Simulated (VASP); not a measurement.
# Al5InAs6 (P31m) in VASP: single point with PBE

Aim: the single point of Al5InAs6 with PBE.

Everything below comes from runs of VASP 6.6.1. Logs are shortened: lines on timing, memory, paths and dates and some standing lists are left out, and cuts for length are marked.

**1. The cell of the first run**

It takes space group P31m (No. 157, trigonal). Conventional cell: a = 7.084 Å, b = 7.084 Å, c = 6.728 Å, α = 90.00°, β = 90.00°, γ = 120.00°. Al (site symmetry 3) has 4 As at 2.46 to 2.49 Å within 3.2 Å. Al (site symmetry m) has 4 As at 2.49 to 2.50 Å within 3.3 Å. Within 3.5 Å of In (site symmetry 3m) lie 4 As at 2.65 to 2.67 Å. As (site symmetry 3) has 4 Al at 2.49 to 2.50 Å within 3.3 Å. As (site symmetry 3m) has 3 Al at 2.49 Å and 1 In at 2.67 Å within 3.3 Å. As (site symmetry m) has 3 Al at 2.46 to 2.49 Å and 1 In at 2.65 Å within 3.2 Å.

**2. Single point, PBE**

INCAR

```
PREC = Accurate
ENCUT = 520
EDIFF = 1E-6
ISMEAR = 0
SIGMA = 0.1
LREAL = False
LASPH = True
NELM = 80
ALGO = Normal
ISIF = 2
LWAVE = False
LCHARG = False
GGA = PE
NBANDS = 41
```

KPOINTS

```
regular mesh
0
Gamma
  6 6 6
```

POSCAR

```
Al5InAs6
1.0
    0.0000000000      0.0000000000      6.7281313477
    0.0000000000      7.0836101959      0.0000000000
   -6.1345863802     -3.5418050980      0.0000000000
Al In As
5 1 6
Direct
    0.5006767278      0.3333333333      0.3333333333
    0.5006767278      1.0000000000      0.6666666667
    0.0001139470      0.6666666667      0.6617282120
    0.0001139470      0.3283948787      0.0000000000
    0.0001139470      1.0049384546      0.3382717880
    0.5017749167      0.6666666667      1.0000000000
    0.8714259359      0.3333333333      0.3333333333
    0.8714259359      1.0000000000      0.6666666667
    0.8981386283      0.6666666667      1.0000000000
    0.3695130956      0.6666666667      0.6473363326
    0.3695130956      0.3140029993      0.0000000000
    0.3695130956      1.0193303341      0.3526636674
```

Potentials or basis: VASP PAW PBE potentials, release 64 (Al, In_d, As).

Command:

```
$ cat potpaw_PBE.64/Al/POTCAR potpaw_PBE.64/In_d/POTCAR potpaw_PBE.64/As/POTCAR > POTCAR
$ mpirun -np 1 vasp_std > vasp.out
```

OUTCAR:

```text
PREC = Accurate
   ENCUT = 520
   EDIFF = 1E-6
   ISMEAR = 0
   LREAL = False
   LASPH = True
   NELM = 80
   ISIF = 2
   GGA = PE

 ion  position               nearest neighbor table
   1  0.501  0.333  0.333-  12 2.46  11 2.46  10 2.46   7 2.49
   2  0.501  0.000  0.667-  10 2.46  11 2.46  12 2.46   8 2.49
   3  0.000  0.667  0.662-  10 2.49   9 2.49   8 2.50   7 2.50
   4  0.000  0.328  0.000-  11 2.49   9 2.49   8 2.50   7 2.50
   5  0.000  0.005  0.338-  12 2.49   9 2.49   8 2.50   7 2.50
   6  0.502  0.667  0.000-  11 2.65  12 2.65  10 2.65   9 2.67
   7  0.871  0.333  0.333-   1 2.49   4 2.50   5 2.50   3 2.50
   8  0.871  0.000  0.667-   2 2.49   3 2.50   4 2.50   5 2.50
   9  0.898  0.667  0.000-   5 2.49   4 2.49   3 2.49   6 2.67
  10  0.370  0.667  0.647-   2 2.46   1 2.46   3 2.49   6 2.65
  11  0.370  0.314  0.000-   2 2.46   1 2.46   4 2.49   6 2.65
  12  0.370  0.019  0.353-   1 2.46   2 2.46   5 2.49   6 2.65

  LATTYP: Found a hexagonal cell.
 ALAT       =     7.0836101959
 C/A-ratio  =     0.9498167123

  Lattice vectors:

 A1 = (   0.0000000000,   7.0836101959,   0.0000000000)
 A2 = (  -6.1345863802,  -3.5418050980,   0.0000000000)
 A3 = (   0.0000000000,   0.0000000000,   6.7281313477)

Analysis of symmetry for initial positions (statically):
=====================================================================
 Subroutine PRICEL returns:
 Original cell was already a primitive cell.

 Routine SETGRP: Setting up the symmetry group for a
 hexagonal supercell.

 Subroutine GETGRP returns: Found  6 space group operations
 (whereof  2 operations were pure point group operations)
 out of a pool of 24 trial point group operations.

The static configuration has the point symmetry C_1h.
 The point group associated with its full space group is C_3v.

Analysis of symmetry for dynamics (positions and initial velocities):
=====================================================================
 Subroutine PRICEL returns:
 Original cell was already a primitive cell.

 Routine SETGRP: Setting up the symmetry group for a
 hexagonal supercell.

 Subroutine GETGRP returns: Found  6 space group operations
 (whereof  2 operations were pure point group operations)
 out of a pool of 24 trial point group operations.

The dynamic configuration has the point symmetry C_1h.
 The point group associated with its full space group is C_3v.

 Subroutine INISYM returns: Found  6 space group operations
 (whereof  2 operations are pure point group operations),
 and found     1 'primitive' translations

----------------------------------------------------------------------------------------

                                     Primitive cell

  volume of cell :     292.3711

  direct lattice vectors                    reciprocal lattice vectors
     0.000000000  0.000000000  6.728131348     0.000000000  0.000000000  0.148629679
     0.000000000  7.083610196  0.000000000    -0.081505088  0.141170953  0.000000000
    -6.134586380 -3.541805098  0.000000000    -0.163010175  0.000000000  0.000000000

  length of vectors
     6.728131348  7.083610196  7.083610196     0.148629679  0.163010175  0.163010175

  position of ions in fractional coordinates (direct lattice)
     0.500676728  0.333333333  0.333333333
     0.500676728  0.000000000  0.666666667
     0.000113947  0.666666667  0.661728212
     0.000113947  0.328394879  0.000000000
     0.000113947  0.004938455  0.338271788
     0.501774917  0.666666667  0.000000000
     0.871425936  0.333333333  0.333333333
     0.871425936  0.000000000  0.666666667
     0.898138628  0.666666667  0.000000000
     0.369513096  0.666666667  0.647336333
     0.369513096  0.314002999  0.000000000
     0.369513096  0.019330334  0.352663667

  ion indices of the primitive-cell ions
   primitive index   ion index
                 1           1
                 2           2
                 3           3
                 4           4
                 5           5
                 6           6
                 7           7
                 8           8
                 9           9
                10          10
                11          11
                12          12

----------------------------------------------------------------------------------------

 KPOINTS: regular mesh

Automatic generation of k-mesh.
 Grid dimensions read from file:
 generate k-points for:    6    6    6

 Generating k-lattice:

  Cartesian coordinates                     Fractional coordinates (reciprocal lattice)
     0.000000000  0.000000000  0.024771613     0.166666667  0.000000000  0.000000000
    -0.013584181  0.023528492  0.000000000     0.000000000  0.166666667  0.000000000
    -0.027168363  0.000000000  0.000000000     0.000000000  0.000000000  0.166666667

  Length of vectors
     0.024771613  0.027168363  0.027168363

  Shift w.r.t. Gamma in fractional coordinates (k-lattice)
     0.000000000  0.000000000  0.000000000

 Subroutine IBZKPT returns following result:
 ===========================================

 Found     34 irreducible k-points:

 Following reciprocal coordinates:
            Coordinates               Weight
  0.000000  0.000000  0.000000      1.000000
  0.166667  0.000000  0.000000      2.000000
  0.333333  0.000000  0.000000      2.000000
  0.500000  0.000000  0.000000      1.000000
  0.000000  0.166667  0.000000      6.000000
  0.166667  0.166667  0.000000     12.000000
[... 16 lines left out ...]
  0.000000  0.333333  0.166667     12.000000
  0.166667  0.333333  0.166667     12.000000
 [... further k-points ...]
   k-points           NKPTS =     34   k-points in BZ     NKDIM =     34   number of bands    NBANDS=     41
   number of dos      NEDOS =    301   number of ions     NIONS =     12
   total plane-waves  NPLWV = 145800
   dimension x,y,z NGX =    50 NGY =   54 NGZ =   54
   dimension x,y,z NGXF=   100 NGYF=  108 NGZF=  108
   ions per type =               5   1   6
   NGX,Y,Z   is equivalent  to a cutoff of  12.35, 12.67, 12.67 a.u.
   NGXF,Y,Z  is equivalent  to a cutoff of  24.71, 25.35, 25.35 a.u.
 SYSTEM =  unknown system
   PREC   = accura    normal or accurate (medium, high low for compatibility)
   ISTART =      0    job   : 0-new  1-cont  2-samecut
   ICHARG =      2    charge: 1-file 2-atom 10-const
   ISPIN  =      1    spin polarized calculation?
   LNONCOLLINEAR =      F non collinear calculations
   LSORBIT =      F    spin-orbit coupling
   LASPH  =      T    aspherical Exc in radial PAW
   ENCUT  =  520.0 eV  38.22 Ry    6.18 a.u.  12.51 13.17 13.17*2*pi/ulx,y,z
   NELM   =     80;   NELMIN=  2; NELMDL= -5     # of ELM steps
   EDIFF  = 0.1E-05   stopping-criterion for ELM
   LREAL  =      F    real-space projection
   EDIFFG = 0.1E-04   stopping-criterion for IOM
   NSW    =      0    number of steps for IOM
   IBRION =     -1    ionic relax: 0-MD 1-quasi-New 2-CG
   NFREE  =      0    steps in history (QN), initial steepest desc. (CG)
   ISIF   =      2    stress and relaxation
   ISYM   =      2    0-nonsym 1-usesym 2-fastsym
   POTIM  = 0.5000    time-step for ionic-motion
   TEBEG  =    0.0;   TEEND  =   0.0 temperature during run
   PSTRESS=    0.0 pullay stress
   NELECT =      58.0000    total number of electrons
   NUPDOWN=      -1.0000    fix difference up-down
   EMIN   =  10.00;   EMAX   =-10.00  energy-range for DOS
   EFERMI =   0.00;   METHOD = LEGACY
   ISMEAR =     0;   SIGMA  =   0.10  broadening in eV -4-tet -1-fermi 0-gaus
   EFERMI_NEDOS =   21; number of points for ismear=-14 and -15
   IALGO  =     38    algorithm
   IMIX   =      4    mixing-type and parameters
     AMIX     =   0.40;   BMIX     =  1.00
     AMIX_MAG =   1.60;   BMIX_MAG =  1.00
  volume/ion in A,a.u.               =      24.36       164.42
  Fermi-wavevector in a.u.,A,eV,Ry     =   0.954786  1.804284 12.403292  0.911616
  Thomas-Fermi vector in A             =   2.083564
   LORBIT       =      0    0 simple, 1 ext, 2 COOP (PROOUT), +10 PAW based schemes
   GGA     = PE    functional components
   LHFCALC =     F    Hartree Fock is set to
   AEXX    =    0.0000 exact exchange contribution
   IVDW    =     0    specifies the selected vdW correction
   LEPSILON=     F    determine dielectric tensor
   LRPA    =     F    only Hartree local field effects (RPA)
 non-spin polarized calculation
 Gauss-broadening in eV      SIGMA  =   0.10
  energy-cutoff  :      520.00
  volume of cell :      292.37
 maximum number of plane-waves:      7893
   NGX = 25   NGY = 27   NGZ = 27

 number of electron      58.0000004 magnetization

 Free energy of the ion-electron system (eV)
  ---------------------------------------------------
  ext. energy  EPLUGINS =         0.00000000
  ---------------------------------------------------
  free energy    TOTEN  =       -54.54878317 eV

  energy without entropy =      -54.54878317  energy(sigma->0) =      -54.54878317

 E-fermi :   4.2106     XC(G=0):  -8.9112

 val. band max:        3.7866422000   @ k =   0.0000   0.0000   0.0000
 cond. band min:       5.1358624916   @ k =   0.0000   0.0000   0.0000
 fundamental gap:      1.3492202916
 Fermi energy:         4.2105636526

 k-point     1 :       0.0000    0.0000    0.0000
  band No.  band energies     occupation
      1     -10.3591      2.00000
      2     -10.3591      2.00000
      3     -10.3584      2.00000
      4     -10.2432      2.00000
      5     -10.2432      2.00000
      6      -7.9678      2.00000
[... 33 lines left out ...]
     40       9.2206      0.00000
     41       9.2652      0.00000

 k-point     2 :       0.1667    0.0000    0.0000
  band No.  band energies     occupation
      1     -10.3592      2.00000
      2     -10.3592      2.00000
      3     -10.3575      2.00000
      4     -10.2433      2.00000
      5     -10.2433      2.00000
      6      -7.9025      2.00000
[... 33 lines left out ...]
     40       8.1367      0.00000
     41       9.0553      0.00000

 k-point     3 :       0.3333    0.0000    0.0000
  band No.  band energies     occupation
      1     -10.3593      2.00000
      2     -10.3593      2.00000
      3     -10.3556      2.00000
      4     -10.2435      2.00000
      5     -10.2435      2.00000
      6      -7.7125      2.00000
[... 33 lines left out ...]
     40       8.4055      0.00000
     41       8.6733      0.00000

 k-point     4 :       0.5000    0.0000    0.0000
  band No.  band energies     occupation
      1     -10.3593      2.00000
      2     -10.3593      2.00000
      3     -10.3546      2.00000
      4     -10.2435      2.00000
      5     -10.2435      2.00000
      6      -7.4299      2.00000
[... 825 lines left out ...]
     40       8.1930      0.00000
     41       8.3297      0.00000

 k-point    23 :       0.0000    0.3333    0.1667
  band No.  band energies     occupation
      1     -10.3605      2.00000
      2     -10.3603      2.00000
      3     -10.3563      2.00000
      4     -10.2433      2.00000
      5     -10.2432      2.00000
      6      -7.4536      2.00000
[... 33 lines left out ...]
     40       8.3881      0.00000
     41       8.5439      0.00000

 k-point    24 :       0.1667    0.3333    0.1667
  band No.  band energies     occupation
      1     -10.3605      2.00000
      2     -10.3603      2.00000
      3     -10.3553      2.00000
      4     -10.2434      2.00000
      5     -10.2433      2.00000
      6      -7.3953      2.00000
[... 33 lines left out ...]
     40       8.3636      0.00000
     41       8.4853      0.00000

 [... further k-points ...]

------------------------ aborting loop because EDIFF is reached ----------------------------------------

  FORCE on cell =-STRESS in cart. coord.  units (eV):
  Direction    XX          YY          ZZ          XY          YZ          ZX
  --------------------------------------------------------------------------------------
  -------------------------------------------------------------------------------------
  Total        0.2840028      0.2840028      0.2095246      0.0000000      0.0000000      0.0000000
  in kB        1.5563197      1.5563197      1.1481833      0.0000000      0.0000000      0.0000000
  external PRESSURE =       1.4202743 kB  Pullay stress =       0.0000000 kB

 VOLUME and BASIS-vectors are now :
 -----------------------------------------------------------------------------
  energy-cutoff  :      520.00
  volume of cell :      292.37
      direct lattice vectors                 reciprocal lattice vectors
     0.000000000  0.000000000  6.728131348     0.000000000  0.000000000  0.148629679
     0.000000000  7.083610196  0.000000000    -0.081505088  0.141170953  0.000000000
    -6.134586380 -3.541805098  0.000000000    -0.163010175  0.000000000  0.000000000

 POSITION                                       TOTAL-FORCE (eV/Angst)
 -----------------------------------------------------------------------------------
     -2.04486      1.18060      3.36862         0.000000     -0.000000     -0.000307
     -4.08972     -2.36120      3.36862        -0.000000      0.000000     -0.000307
     -4.05943      2.37869      0.00077         0.003372      0.001947     -0.000269
      0.00000      2.32622      0.00077         0.000000     -0.003894     -0.000269
     -2.07516     -1.16311      0.00077        -0.003372      0.001947     -0.000269
      0.00000      4.72241      3.37601        -0.000000     -0.000000     -0.000288
     -2.04486      1.18060      5.86307         0.000000     -0.000000      0.005631
     -4.08972     -2.36120      5.86307         0.000000      0.000000      0.005631
      0.00000      4.72241      6.04279         0.000000      0.000000     -0.003100
     -3.97114      2.42967      2.48613        -0.004888     -0.002822     -0.002151
      0.00000      2.22427      2.48613         0.000000      0.005645     -0.002151
     -2.16345     -1.11214      2.48613         0.004888     -0.002822     -0.002151
 -----------------------------------------------------------------------------------
    total drift:                               -0.000000     -0.000000      0.000257

  FREE ENERGIE OF THE ION-ELECTRON SYSTEM (eV)
  ---------------------------------------------------
  free  energy   TOTEN  =       -54.5487831700 eV

  energy  without entropy=      -54.5487831700  energy(sigma->0) =      -54.54878317
```

It took 11 min on 1 thread of Intel Xeon 6975P-C, shared host; peak memory 0.6 GiB.

Results:

```
Free energy            : -54.5488 eV
Pressure               : 0.1 GPa
Largest force          : 0.006 eV/Å
Band gap on the k mesh : 1.35 eV, direct
```

Forces in eV/Å, atoms in the order of the input:
```
Al   0.000  0.000  0.000
Al   0.000  0.000  0.000
Al   0.003  0.002  0.000
Al   0.000 -0.004  0.000
Al  -0.003  0.002  0.000
In   0.000  0.000  0.000
As   0.000  0.000  0.006
As   0.000  0.000  0.006
As   0.000  0.000 -0.003
As  -0.005 -0.003 -0.002
As   0.000  0.006 -0.002
As   0.005 -0.003 -0.002
```

Levels at points of the mesh, in eV from the valence-band top:
| k point | band 26 | band 27 | band 28 | band 29 | band 30 | band 31 | band 32 | band 33 |
| --- | --- | --- | --- | --- | --- | --- | --- | --- |
| (0.00, 0.00, 0.00) | -0.97 | -0.17 | 0.00 | 0.00 | 1.35 | 1.47 | 2.30 | 2.30 |
| (0.50, 0.00, 0.00) | -0.68 | -0.68 | -0.39 | -0.39 | 2.06 | 2.12 | 2.41 | 2.62 |
| (0.00, 0.50, 0.00) | -1.03 | -0.96 | -0.88 | -0.80 | 1.65 | 2.68 | 3.28 | 3.43 |
| (0.50, 0.50, 0.00) | -1.72 | -1.61 | -1.39 | -1.34 | 1.67 | 1.89 | 2.92 | 3.05 |

Caveat: spin-orbit coupling is left out, which moves the levels of the heavy elements. A k mesh can miss the band edges.
